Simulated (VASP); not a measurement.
# Si7Ge (P-43m) in VASP: notebook

The runs below take Si7Ge through single point, with r2SCAN.

Program: VASP 6.6.1. These are calculated values, not measurements. Logs are shortened: lines on timing, memory, paths and dates and some standing lists are left out, and cuts for length are marked.

## 1. The cell of the first run

It takes space group P-43m (No. 215, cubic). Conventional cell: a = 5.357 Å, b = 5.357 Å, c = 5.357 Å, α = 90.00°, β = 90.00°, γ = 90.00°. Si (site symmetry 3m) has 3 Si at 2.31 Å and 1 Ge at 2.34 Å within 3.1 Å. Within 3.1 Å of Si (site symmetry -42m) lie 4 Si at 2.31 Å. Within 3.1 Å of Ge (site symmetry -43m) lie 4 Si at 2.34 Å.

## 2. Single point, r2SCAN (19.21 Å³/atom)

The input, POSCAR:

```
Si7Ge
1.0
    5.3567748457      0.0000000000      0.0000000000
    0.0000000000      5.3567748457      0.0000000000
    0.0000000000      0.0000000000      5.3567748457
Si Ge
7 1
Direct
    0.2524916687      0.2524916687      0.2524916687
    0.0000000000      0.5000000000      0.5000000000
    0.5000000000      0.5000000000      0.0000000000
    0.5000000000      0.0000000000      0.5000000000
    0.7475083313      0.2524916687      0.7475083313
    0.7475083313      0.7475083313      0.2524916687
    0.2524916687      0.7475083313      0.7475083313
    0.0000000000      0.0000000000      0.0000000000
```

The input, INCAR.step1:

```
PREC = Accurate
ENCUT = 520
ISMEAR = 0
SIGMA = 0.01
LREAL = F
LASPH = T
NELM = 100
NBANDS = 31
GGA = PE
ALGO = Normal
EDIFF = 1E-4
LWAVE = T
LCHARG = F
```

The input, INCAR.step2:

```
PREC = Accurate
ENCUT = 520
EDIFF = 1E-7
ISMEAR = 0
SIGMA = 0.01
LREAL = F
LASPH = T
NELM = 100
ALGO = Normal
ISIF = 2
LWAVE = F
LCHARG = F
METAGGA = R2SCAN
LMIXTAU = T
NBANDS = 31
ISTART = 1
```

The input, KPOINTS:

```
regular mesh
0
Gamma
  4 4 4
```

Potentials or basis: VASP PAW PBE potentials, release 64 (Si, Ge_d).

On the command line:

```
> cat potpaw_PBE.64/Si/POTCAR potpaw_PBE.64/Ge_d/POTCAR > POTCAR
> cp INCAR.step1 INCAR
> mpirun -np 1 vasp_std > vasp.out
> cp INCAR.step2 INCAR
> mpirun -np 1 vasp_std > vasp.out
```

OUTCAR:

```text
PREC = Accurate
   ENCUT = 520
   EDIFF = 1E-7
   ISMEAR = 0
   LREAL = F
   LASPH = T
   NELM = 100
   ISIF = 2
   METAGGA = R2SCAN
   ISTART = 1

 ion  position               nearest neighbor table
   1  0.252  0.252  0.252-   2 2.31   3 2.31   4 2.31   8 2.34
   2  0.000  0.500  0.500-   1 2.31   5 2.31   6 2.31   7 2.31
   3  0.500  0.500  0.000-   1 2.31   5 2.31   6 2.31   7 2.31
   4  0.500  0.000  0.500-   1 2.31   5 2.31   6 2.31   7 2.31
   5  0.748  0.252  0.748-   2 2.31   3 2.31   4 2.31   8 2.34
   6  0.748  0.748  0.252-   2 2.31   3 2.31   4 2.31   8 2.34
   7  0.252  0.748  0.748-   2 2.31   3 2.31   4 2.31   8 2.34
   8  0.000  0.000  0.000-   1 2.34   5 2.34   6 2.34   7 2.34

  LATTYP: Found a simple cubic cell.
 ALAT       =     5.3567748457

  Lattice vectors:

 A1 = (   5.3567748457,   0.0000000000,   0.0000000000)
 A2 = (   0.0000000000,   5.3567748457,   0.0000000000)
 A3 = (   0.0000000000,   0.0000000000,   5.3567748457)

Analysis of symmetry for initial positions (statically):
=====================================================================
 Subroutine PRICEL returns:
 Original cell was already a primitive cell.

 Routine SETGRP: Setting up the symmetry group for a
 simple cubic supercell.

 Subroutine GETGRP returns: Found 24 space group operations
 (whereof 24 operations were pure point group operations)
 out of a pool of 48 trial point group operations.

The static configuration has the point symmetry T_d .

Analysis of symmetry for dynamics (positions and initial velocities):
=====================================================================
 Subroutine PRICEL returns:
 Original cell was already a primitive cell.

 Routine SETGRP: Setting up the symmetry group for a
 simple cubic supercell.

 Subroutine GETGRP returns: Found 24 space group operations
 (whereof 24 operations were pure point group operations)
 out of a pool of 48 trial point group operations.

The dynamic configuration has the point symmetry T_d .

 Subroutine INISYM returns: Found 24 space group operations
 (whereof 24 operations are pure point group operations),
 and found     1 'primitive' translations

----------------------------------------------------------------------------------------

                                     Primitive cell

  volume of cell :     153.7129

  direct lattice vectors                    reciprocal lattice vectors
     5.356774846  0.000000000  0.000000000     0.186679491  0.000000000  0.000000000
     0.000000000  5.356774846  0.000000000     0.000000000  0.186679491  0.000000000
     0.000000000  0.000000000  5.356774846     0.000000000  0.000000000  0.186679491

  length of vectors
     5.356774846  5.356774846  5.356774846     0.186679491  0.186679491  0.186679491

  position of ions in fractional coordinates (direct lattice)
     0.252491669  0.252491669  0.252491669
     0.000000000  0.500000000  0.500000000
     0.500000000  0.500000000  0.000000000
     0.500000000  0.000000000  0.500000000
     0.747508331  0.252491669  0.747508331
     0.747508331  0.747508331  0.252491669
     0.252491669  0.747508331  0.747508331
     0.000000000  0.000000000  0.000000000

  ion indices of the primitive-cell ions
   primitive index   ion index
                 1           1
                 2           2
                 3           3
                 4           4
                 5           5
                 6           6
                 7           7
                 8           8

----------------------------------------------------------------------------------------

 KPOINTS: regular mesh

Automatic generation of k-mesh.
 Grid dimensions read from file:
 generate k-points for:    4    4    4

 Generating k-lattice:

  Cartesian coordinates                     Fractional coordinates (reciprocal lattice)
     0.046669873  0.000000000  0.000000000     0.250000000  0.000000000  0.000000000
     0.000000000  0.046669873  0.000000000     0.000000000  0.250000000  0.000000000
     0.000000000  0.000000000  0.046669873     0.000000000  0.000000000  0.250000000

  Length of vectors
     0.046669873  0.046669873  0.046669873

  Shift w.r.t. Gamma in fractional coordinates (k-lattice)
     0.000000000  0.000000000  0.000000000

 Subroutine IBZKPT returns following result:
 ===========================================

 Found     10 irreducible k-points:

 Following reciprocal coordinates:
            Coordinates               Weight
  0.000000  0.000000  0.000000      1.000000
  0.250000  0.000000  0.000000      6.000000
  0.500000  0.000000  0.000000      3.000000
  0.250000  0.250000  0.000000     12.000000
  0.500000  0.250000  0.000000     12.000000
  0.500000  0.500000  0.000000      3.000000
  0.250000  0.250000  0.250000      8.000000
  0.500000  0.250000  0.250000     12.000000
  0.500000  0.500000  0.250000      6.000000
  0.500000  0.500000  0.500000      1.000000
   k-points           NKPTS =     10   k-points in BZ     NKDIM =     10   number of bands    NBANDS=     31
   number of dos      NEDOS =    301   number of ions     NIONS =      8
   total plane-waves  NPLWV =  64000
   dimension x,y,z NGX =    40 NGY =   40 NGZ =   40
   dimension x,y,z NGXF=    80 NGYF=   80 NGZF=   80
   ions per type =               7   1
   NGX,Y,Z   is equivalent  to a cutoff of  12.41, 12.41, 12.41 a.u.
   NGXF,Y,Z  is equivalent  to a cutoff of  24.83, 24.83, 24.83 a.u.
 SYSTEM =  unknown system
   PREC   = accura    normal or accurate (medium, high low for compatibility)
   ISTART =      1    job   : 0-new  1-cont  2-samecut
   ICHARG =      0    charge: 1-file 2-atom 10-const
   ISPIN  =      1    spin polarized calculation?
   LNONCOLLINEAR =      F non collinear calculations
   LSORBIT =      F    spin-orbit coupling
   LASPH  =      T    aspherical Exc in radial PAW
   ENCUT  =  520.0 eV  38.22 Ry    6.18 a.u.   9.96  9.96  9.96*2*pi/ulx,y,z
   NELM   =    100;   NELMIN=  2; NELMDL=  0     # of ELM steps
   EDIFF  = 0.1E-06   stopping-criterion for ELM
   LREAL  =      F    real-space projection
   EDIFFG = 0.1E-05   stopping-criterion for IOM
   NSW    =      0    number of steps for IOM
   IBRION =     -1    ionic relax: 0-MD 1-quasi-New 2-CG
   NFREE  =      0    steps in history (QN), initial steepest desc. (CG)
   ISIF   =      2    stress and relaxation
   ISYM   =      2    0-nonsym 1-usesym 2-fastsym
   POTIM  = 0.5000    time-step for ionic-motion
   TEBEG  =    0.0;   TEEND  =   0.0 temperature during run
   PSTRESS=    0.0 pullay stress
   NELECT =      42.0000    total number of electrons
   NUPDOWN=      -1.0000    fix difference up-down
   EMIN   =  10.00;   EMAX   =-10.00  energy-range for DOS
   EFERMI =   0.00;   METHOD = LEGACY
   ISMEAR =     0;   SIGMA  =   0.01  broadening in eV -4-tet -1-fermi 0-gaus
   EFERMI_NEDOS =   21; number of points for ismear=-14 and -15
   IALGO  =     38    algorithm
   IMIX   =      4    mixing-type and parameters
     AMIX     =   0.40;   BMIX     =  1.00
     AMIX_MAG =   1.60;   BMIX_MAG =  1.00
  volume/ion in A,a.u.               =      19.21       129.66
  Fermi-wavevector in a.u.,A,eV,Ry     =   1.062318  2.007490 15.354440  1.128520
  Thomas-Fermi vector in A             =   2.197765
   LORBIT       =      0    0 simple, 1 ext, 2 COOP (PROOUT), +10 PAW based schemes
   METAGGA = R2SCAN    functional components
   LHFCALC =     F    Hartree Fock is set to
   AEXX    =    0.0000 exact exchange contribution
   IVDW    =     0    specifies the selected vdW correction
   LEPSILON=     F    determine dielectric tensor
   LRPA    =     F    only Hartree local field effects (RPA)
 non-spin polarized calculation
 Gauss-broadening in eV      SIGMA  =   0.01
  energy-cutoff  :      520.00
  volume of cell :      153.71
 maximum number of plane-waves:      4224
 NGX is ok and might be reduce to    40

 number of electron      41.9999973 magnetization

 Free energy of the ion-electron system (eV)
  ---------------------------------------------------
  ext. energy  EPLUGINS =         0.00000000
  ---------------------------------------------------
  free energy    TOTEN  =       -75.06115641 eV

  energy without entropy =      -75.06115641  energy(sigma->0) =      -75.06115641

 E-fermi :   6.2498     XC(G=0): -10.2308

 val. band max:        6.1961895944   @ k =   0.0000   0.0000   0.0000
 cond. band min:       6.6649240498   @ k =   0.0000   0.0000   0.0000
 fundamental gap:      0.4687344554
 Fermi energy:         6.2498018386

 k-point     1 :       0.0000    0.0000    0.0000
  band No.  band energies     occupation
      1     -18.6366      2.00000
      2     -18.6366      2.00000
      3     -18.6366      2.00000
      4     -18.6003      2.00000
      5     -18.6003      2.00000
      6      -6.8603      2.00000
[... 23 lines left out ...]
     30       8.9869      0.00000
     31      10.4198      0.00000

 k-point     2 :       0.2500    0.0000    0.0000
  band No.  band energies     occupation
      1     -18.6367      2.00000
      2     -18.6367      2.00000
      3     -18.6366      2.00000
      4     -18.6003      2.00000
      5     -18.6002      2.00000
      6      -6.5635      2.00000
[... 23 lines left out ...]
     30      10.2820      0.00000
     31      11.3411      0.00000

 k-point     3 :       0.5000    0.0000    0.0000
  band No.  band energies     occupation
      1     -18.6367      2.00000
      2     -18.6367      2.00000
      3     -18.6366      2.00000
      4     -18.6003      2.00000
      5     -18.6001      2.00000
      6      -5.7759      2.00000
[... 227 lines left out ...]
     30      10.3996      0.00000
     31      10.4737      0.00000

 k-point    10 :       0.5000    0.5000    0.5000
  band No.  band energies     occupation
      1     -18.6368      2.00000
      2     -18.6368      2.00000
      3     -18.6368      2.00000
      4     -18.6000      2.00000
      5     -18.6000      2.00000
      6      -4.6347      2.00000
[... 23 lines left out ...]
     30       9.8221      0.00000
     31       9.8221      0.00000

------------------------ aborting loop because EDIFF is reached ----------------------------------------

  FORCE on cell =-STRESS in cart. coord.  units (eV):
  Direction    XX          YY          ZZ          XY          YZ          ZX
  --------------------------------------------------------------------------------------
  -------------------------------------------------------------------------------------
  Total        6.1847611      6.1847611      6.1847611     -0.0000000     -0.0000000      0.0000000
  in kB       64.4649026     64.4649026     64.4649026     -0.0000000     -0.0000000      0.0000000
  external PRESSURE =      64.4649026 kB  Pullay stress =       0.0000000 kB

 VOLUME and BASIS-vectors are now :
 -----------------------------------------------------------------------------
  energy-cutoff  :      520.00
  volume of cell :      153.71
      direct lattice vectors                 reciprocal lattice vectors
     5.356774846  0.000000000  0.000000000     0.186679491  0.000000000  0.000000000
     0.000000000  5.356774846  0.000000000     0.000000000  0.186679491  0.000000000
     0.000000000  0.000000000  5.356774846     0.000000000  0.000000000  0.186679491

 POSITION                                       TOTAL-FORCE (eV/Angst)
 -----------------------------------------------------------------------------------
      1.35254      1.35254      1.35254         0.002238      0.002238      0.002238
      0.00000      2.67839      2.67839         0.000000      0.000000      0.000000
      2.67839      2.67839      0.00000         0.000000      0.000000      0.000000
      2.67839      0.00000      2.67839         0.000000      0.000000      0.000000
      4.00423      1.35254      4.00423        -0.002238      0.002238     -0.002238
      4.00423      4.00423      1.35254        -0.002238     -0.002238      0.002238
      1.35254      4.00423      4.00423         0.002238     -0.002238     -0.002238
      0.00000      0.00000      0.00000         0.000000      0.000000      0.000000
 -----------------------------------------------------------------------------------
    total drift:                               -0.000000     -0.000000      0.000000

  FREE ENERGIE OF THE ION-ELECTRON SYSTEM (eV)
  ---------------------------------------------------
  free  energy   TOTEN  =       -75.0611564091 eV

  energy  without entropy=      -75.0611564091  energy(sigma->0) =      -75.06115641
```

Run time: 95 s. Hardware: 1 thread of AMD EPYC 9R45 (Zen 5), shared host; peak memory 0.24 GiB.

What came out:

| Quantity | Value |
| --- | --- |
| Free energy | -75.0612 eV |
| Pressure | 6.4 GPa |
| Largest force | 0.004 eV/Å |
| Band gap on the k mesh | 0.47 eV |

Forces on the atoms (eV/Å):
```
Si   0.002  0.002  0.002
Si   0.000  0.000  0.000
Si   0.000  0.000  0.000
Si   0.000  0.000  0.000
Si  -0.002  0.002 -0.002
Si  -0.002 -0.002  0.002
Si   0.002 -0.002 -0.002
Ge   0.000  0.000  0.000
```

Caveat: the cell stands under pressure; the PAW data sets were made with another functional, which shifts forces and pressure a little.

## 3. Single point, r2SCAN (19.83 Å³/atom)

This run uses another cell than the first one, of 19.83 Å³/atom.

Edit POSCAR of step 2 so:

```diff
@@ -2,5 +2,5 @@
 1.0
-    5.3567748457      0.0000000000      0.0000000000
-    0.0000000000      5.3567748457      0.0000000000
-    0.0000000000      0.0000000000      5.3567748457
+    5.4131660934      0.0000000000      0.0000000000
+    0.0000000000      5.4131660934      0.0000000000
+    0.0000000000      0.0000000000      5.4131660934
 Si Ge
```

The input, INCAR.step1:

```
ALGO     = Normal         # electronic algorithm
EDIFF    = 1E-4           # SCF threshold, eV
ENCUT    = 520            # plane-wave cutoff, eV
GGA      = PE             # functional
ISMEAR   = 0              # smearing method
LASPH    = True           # aspherical terms in the spheres
LCHARG   = False          # write CHGCAR
LREAL    = False          # projectors in reciprocal space
LWAVE    = True           # write WAVECAR
NBANDS   = 31             # bands
NELM     = 80             # most SCF steps
PREC     = Accurate       # precision mode
SIGMA    = 0.01           # smearing width, eV
```

The input, INCAR.step2:

```
ALGO     = Normal         # electronic algorithm
EDIFF    = 1E-6           # SCF threshold, eV
ENCUT    = 520            # plane-wave cutoff, eV
ISIF     = 2              # what is computed and relaxed
ISMEAR   = 0              # smearing method
ISTART   = 1            
LASPH    = True           # aspherical terms in the spheres
LCHARG   = True           # write CHGCAR
LELF     = True           # ELF
LMIXTAU  = True         
LREAL    = False          # projectors in reciprocal space
LVHAR    = True         
LWAVE    = False          # write WAVECAR
METAGGA  = R2SCAN         # meta-GGA
NBANDS   = 31             # bands
NELM     = 80             # most SCF steps
PREC     = Accurate       # precision mode
SIGMA    = 0.01           # smearing width, eV
```

The input, KPOINTS:

```
k-points
0
Gamma
  4 4 4
```

Potentials or basis: VASP PAW PBE potentials, release 64 (Si, Ge_d).

On the command line:

```
> cat potpaw_PBE.64/Si/POTCAR potpaw_PBE.64/Ge_d/POTCAR > POTCAR
> cp INCAR.step1 INCAR
> mpirun -np 1 vasp_std > vasp.out
> cp INCAR.step2 INCAR
> mpirun -np 1 vasp_std > vasp.out
```

It took 85 s on 1 thread of AMD EPYC 9R45 (Zen 5), shared host; peak memory 0.24 GiB.

It converged, with:

```yaml
Free_energy: -75.2027 eV
Pressure: 2.9 GPa
Largest_force: 0.006 eV/Å
Band_gap_on_the_k_mesh: 0.54 eV
```

Forces in eV/Å, atoms in the order of the input:
```
Si   0.004  0.004  0.004
Si   0.000  0.000  0.000
Si   0.000  0.000  0.000
Si   0.000  0.000  0.000
Si  -0.004  0.004 -0.004
Si  -0.004 -0.004  0.004
Si   0.004 -0.004 -0.004
Ge   0.000  0.000  0.000
```

Levels at points of the mesh, in eV from the valence-band top:
| k point | band 18 | band 19 | band 20 | band 21 | band 22 | band 23 | band 24 | band 25 |
| --- | --- | --- | --- | --- | --- | --- | --- | --- |
| (0.00, 0.00, 0.00) | -3.09 | 0.00 | 0.00 | 0.00 | 0.54 | 0.94 | 0.94 | 0.94 |
| (0.50, 0.00, 0.00) | -2.12 | -2.12 | -2.00 | -2.00 | 1.21 | 1.38 | 3.43 | 3.45 |
| (0.50, 0.50, 0.00) | -1.59 | -1.46 | -1.39 | -1.39 | 2.62 | 2.62 | 2.73 | 2.89 |
| (0.50, 0.50, 0.50) | -1.38 | -1.19 | -1.19 | -1.19 | 1.44 | 1.93 | 1.93 | 1.93 |

Caveat: the PAW data sets were made with another functional, which shifts forces and pressure a little. A k mesh can miss the band edges.
